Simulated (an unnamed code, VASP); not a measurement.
## One calculation of Cd, two programs

INCAR

```
SYSTEM = Cd
ALGO = Normal
EDIFF = 1E-6
ENCUT = 500
GGA = PE
GGA_COMPAT = .False.
ISIF = 2
ISMEAR = 0
LASPH = .True.
LCHARG = .False.
LREAL = .False.
LWAVE = .False.
NBANDS = 12
NELM = 120
PREC = Accurate
SIGMA = 0.1
```

KPOINTS

```
k-points
0
Gamma
  6 6 6
  0 0 0
```

The input POSCAR:

```
Cd
1.0
    0.0000000000      2.6212313173      2.6212313173
    2.6212313173      0.0000000000      2.6212313173
    2.6212313173      2.6212313173      0.0000000000
Cd
1
Direct
    0.0000000000      0.0000000000      0.0000000000
```

Input for the unnamed code:

```yaml
crystal:
  lattice:
    - [0.0, 2.6212313173, 2.6212313173]
    - [2.6212313173, 0.0, 2.6212313173]
    - [2.6212313173, 2.6212313173, 0.0]
  atoms:
    - { symbol: Cd, position: [0.0, 0.0, 0.0] }
basis:
  ecutwfc: 420
kpoints:
  mp_grid: { grid: [6, 6, 6] }
hamiltonian:
  xc: pbe
scf:
  occupations: { method: gaussian, width: 0.1 }
output:
  forces: true
  stress: true
  eigenvalues: true
```

Alike in both runs: task single point; functional PBE; k mesh 6 × 6 × 6; occupations gaussian, width 0.1 eV; no spin polarisation.

|  | VASP | unnamed code |
| --- | --- | --- |
| version | VASP 6.6.1 | unnamed code |
| potentials or method | VASP PAW PBE potentials, release 64 (Cd) | scalar-relativistic, plane waves, PAW |
| plane-wave cutoff (eV) | 500 | 420 |
| valence electrons in the cell | 12 | 20 |

|  | VASP | unnamed code | unnamed code less VASP |
| --- | --- | --- | --- |
| gap on the k mesh at the Fermi level (eV) | none | none | - |
| pressure (GPa) | -2.7 | -2.8 | -0.03 |

A gap of «none» marks a metal or a gap that the smearing closes. With one functional, cell and mesh, what is left measures potentials, basis and numerics. VASP's potentials hold 12 valence electrons a cell and the unnamed code's 20, so a difference there can come from the potentials and not from the codes.

Time and hardware:

|  | unnamed code | VASP |
| --- | --- | --- |
| wall time | 3.9 s | not given |
| run on | 1 thread | 1 core |
| processor | not recorded | Intel Xeon 8259CL |
| launch command | `dft run input.yaml --threads 1 --pin off --max-ram 1331MiB --backend cpu --events-out ev --progress --plain --runs-dir out` | `mpirun -np 1 vasp_std > vasp.out` |

Each run was timed once on a shared host, so it is rough. A run may also have computed things that aren't shown. The unnamed code was a development build.
